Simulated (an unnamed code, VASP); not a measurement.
## Two plane-wave programs on MnS

File POSCAR:

```
MnS
1.0
    3.9998416730     -0.0000000001      0.0000000000
   -1.9999208364      3.4639645000      0.0000000000
    0.0000000000      0.0000000000      6.3555563023
Mn S
2 2
Direct
    0.3333333333      0.6666666667      0.0070008098
    0.6666666667      0.3333333333      0.5070001545
    0.3333333333      0.6666666667      0.3779995829
    0.6666666667      0.3333333333      0.8779994528
```

The input INCAR.step1:

```
  ALGO = Normal
  EDIFF = 1E-5
  ENCUT = 520
  GGA = PE
  ISIF = 2
  ISMEAR = 0
  ISPIN = 2
  KPAR = 2
  LASPH = True
  LCHARG = False
  LMAXMIX = 4
  LORBIT = 11
  LREAL = False
  LWAVE = True
  MAGMOM = 5 -5 0 0
  NBANDS = 31
  NELM = 150
  PREC = Accurate
  SIGMA = 0.05
```

File INCAR.step2:

```
  AEXX = 0.25
  ALGO = Normal
  EDIFF = 1E-7
  ENCUT = 520
  GGA = PE
  ISIF = 2
  ISMEAR = 0
  ISPIN = 2
  ISTART = 1
  KPAR = 2
  LASPH = True
  LCHARG = False
  LHFCALC = True
  LMAXMIX = 4
  LORBIT = 11
  LREAL = False
  LWAVE = False
  MAGMOM = 5 -5 0 0
  NBANDS = 31
  NELM = 150
  PREC = Accurate
  PRECFOCK = Normal
  SIGMA = 0.05
```

The input KPOINTS:

```
k-points
0
Gamma
  4 4 2
```

Input for the unnamed code:

```yaml
crystal:
  lattice:
    - [3.999841673, -1.0e-10, 0.0]
    - [-1.9999208364, 3.4639645, 0.0]
    - [0.0, 0.0, 6.3555563023]
  atoms:
    - { symbol: Mn, position: [0.3333333333, 0.6666666667, 0.0070008098], spin: 5.0 }
    - { symbol: Mn, position: [0.6666666667, 0.3333333333, 0.5070001545], spin: -5.0 }
    - { symbol: S, position: [0.3333333333, 0.6666666667, 0.3779995829] }
    - { symbol: S, position: [0.6666666667, 0.3333333333, 0.8779994528] }
basis:
  ecutwfc: 420
  ecutrho_ratio: 4
kpoints:
  mp_grid: { grid: [4, 4, 2] }
hamiltonian:
  xc: pbe0
scf:
  occupations: { method: gaussian, width: 0.05 }
  n_extra_bands: 17
output:
  forces: true
  stress: true
  eigenvalues: true
  populations: true
  dos: { projected: true, de: 0.02 }
  write_density: true
  write_potential: true
  elf: true
  volumetric_format: npy
magnetization:
  spin_polarized: true
```

Alike in both runs: task single point; functional PBE0; k mesh 4 × 4 × 2; occupations gaussian, width 0.05 eV; collinear spin.

|  | VASP | unnamed code |
| --- | --- | --- |
| version | VASP 6.6.1 | unnamed code |
| potentials or method | VASP PAW PBE potentials, release 64 (Mn_pv, S) | scalar-relativistic, plane waves, PAW |
| plane-wave cutoff (eV) | 520 | 420 |
| valence electrons in the cell | 38 | 42 |

|  | VASP | unnamed code | unnamed code less VASP |
| --- | --- | --- | --- |
| gap on the k mesh at the Fermi level (eV) | 4.04 | 4.00 | -0.042 |
| least direct gap on the mesh (eV) | 4.04 | 4.00 | -0.042 |
| pressure (GPa) | 1.3 | 1.4 | +0.10 |
| traceless stress, the component that is largest in VASP (GPa) | 1.73 | 1.75 | +0.012 |
| rms of the force components (eV/Å) | 0.163 | 0.163 | +0.0005 |
| net moment per atom (μB) | 0.00 | 0.00 | 0.000 |
| size of the moment on the site where the two differ most (μB) | 4.46 | 4.26 | -0.193 |

Site moments also hang on the region over which each program counts them. Atom by atom the forces differ by 0.000 eV/Å (rms over components). VASP's potentials hold 38 valence electrons a cell and the unnamed code's 42, so a difference there can come from the potentials and not from the codes. The unnamed code's warnings: stability check not made, stress exchange threshold loose, stress scf threshold loose.

The k mesh is coarse, so the values compare programs but aren't converged.

How long it took:

|  | unnamed code | VASP |
| --- | --- | --- |
| wall time | 29 s | not given |
| run on | 4 threads | 2 cores (one MPI rank each) |
| processor | Arm Neoverse V1 | Intel Xeon Platinum 8259CL (Skylake/Cascade Lake) |
| launch command | `dft run input.yaml --threads 4 --pin off --max-ram 8192MiB --backend cpu --events-out ev --progress --plain --runs-dir out` | `mpirun -np 2 vasp_std > vasp.out` |

Each run was timed once on a shared host, so it is rough. A run may also have computed things that aren't shown. The unnamed code was a development build. These times show the scale of the cost.
